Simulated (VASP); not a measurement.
# SiGe: single point with PBE

The system is SiGe.

```
Si Ge
1.0
     1.96272    1.13318    6.41060
    -1.96272    1.13318    6.41060
     0.00000   -2.26635    6.41060
Si Ge
2 2
Cartesian
  0.0000 0.0000 3.5794
  0.0000 0.0000 15.6524
  0.0000 0.0000 13.2503
  0.0000 0.0000 5.9815
```

* Program: VASP 6.6.1
* Task: single point
* Functional: PBE
* Potentials or basis: VASP PAW PBE potentials, release 64 (Si, Ge_d)
* Cutoff: 500 eV
* k mesh: 4 × 4 × 4
* Occupations: gaussian, width 0.01 eV
* Spin: no spin polarisation
* Dipole correction: no
* Further INCAR settings: ALGO = Normal; EDIFF = 1e-06; NBANDS = 26

```
Pressure               : 2.3 GPa
Largest force          : 0.077 eV/Å
Band gap on the k mesh : 0.51 eV, direct
```

Forces on the atoms (eV/Å):
```
Si   0.000  0.000 -0.077
Si   0.000  0.000  0.077
Ge   0.000  0.000  0.072
Ge   0.000  0.000 -0.072
```

Stress tensor (GPa, compression positive):
```
2.77 0.00 0.00
0.00 2.77 0.00
0.00 0.00 1.31
```

Levels at points of the mesh, in eV from the valence-band top:
| k point | band 15 | band 16 | band 17 | band 18 | band 19 | band 20 | band 21 | band 22 |
| --- | --- | --- | --- | --- | --- | --- | --- | --- |
| (0.00, 0.00, 0.00) | -1.51 | -0.12 | 0.00 | 0.00 | 0.51 | 1.66 | 2.30 | 2.30 |
| (0.50, 0.00, 0.00) | -3.81 | -3.68 | -2.62 | -2.21 | 1.00 | 1.78 | 4.09 | 4.54 |
| (0.50, 0.50, 0.00) | -3.10 | -3.07 | -1.42 | -1.37 | 0.56 | 0.62 | 0.74 | 3.40 |
| (0.50, 0.50, 0.50) | -1.26 | -1.26 | -0.61 | -0.61 | 1.20 | 1.32 | 3.01 | 3.01 |

It took 53 s on 1 thread of Intel(R) Xeon(R) Platinum 8259CL CPU @ 2.50GHz (Skylake/Cascade Lake), with other jobs on the host, peak memory 0.34 GiB.

Caveat: the k points lie up to 0.47 Å⁻¹ apart. A k mesh can miss the band edges.
